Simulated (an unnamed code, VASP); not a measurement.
# Cu5Pt2: VASP beside the unnamed code

```
Cu Pt
1.0
     0.00000    3.73319    3.73319
     3.73319    0.00000    3.73319
     3.73319    3.73319    0.00000
Cu Pt
5 2
Direct
  0.41308 0.41308 0.41308
  0.41308 0.41308 0.76077
  0.41308 0.76077 0.41308
  0.76077 0.41308 0.41308
  0.00000 0.00000 0.00000
  0.75000 0.75000 0.75000
  0.25000 0.25000 0.25000
```

Alike in both runs: task relaxation of cell and atoms; functional PBE; k mesh 4 × 4 × 4; occupations gaussian, width 0.1 eV; no spin polarisation.

|  | VASP | unnamed code |
| --- | --- | --- |
| version | VASP 6.6.1 | unnamed code |
| potentials or method | VASP PAW PBE potentials, release 64 (Cu, Pt) | scalar-relativistic, plane waves, PAW |
| plane-wave cutoff (eV) | 590 | 420 |
| valence electrons in the cell | 75 | 131 |

|  | VASP | unnamed code | unnamed code less VASP |
| --- | --- | --- | --- |
| gap on the k mesh at the Fermi level, each at its own relaxed structure (eV) | none | none | - |
| relaxed volume (Å³/atom) | 21.24 | 21.30 | +0.063 |
| relaxed length of the cell vector where the two differ most in proportion (Å) | 5.947 | 5.952 | +0.0058 |

A gap of «none» marks a metal or a gap that the smearing closes. VASP's potentials hold 75 valence electrons a cell and the unnamed code's 131, so a difference there can come from the potentials and not from the codes.

The k mesh is coarse, so the values compare programs but aren't converged. Spin-orbit coupling is off throughout. Noted on VASP's run: the volume moved by over 15 %.

Run times:

|  | VASP | unnamed code |
| --- | --- | --- |
| wall time | not given | 71 s |
| run on | 8 cores (one MPI rank each) | 1 thread |
| processor | Intel Xeon Platinum 8375C (Ice Lake) | Intel Xeon Platinum 8375C (Ice Lake) |
| launch command | `mpirun -np 8 vasp_std > vasp.out` | `dft run input.yaml --threads 1 --pin off --max-ram 2560MiB --backend cpu --events-out ev --progress --plain --runs-dir out` |

Each run was timed once on a host shared with other jobs, which can slow it. The unnamed code's time covers its whole relaxation, of 9 steps. The unnamed code was a development build.
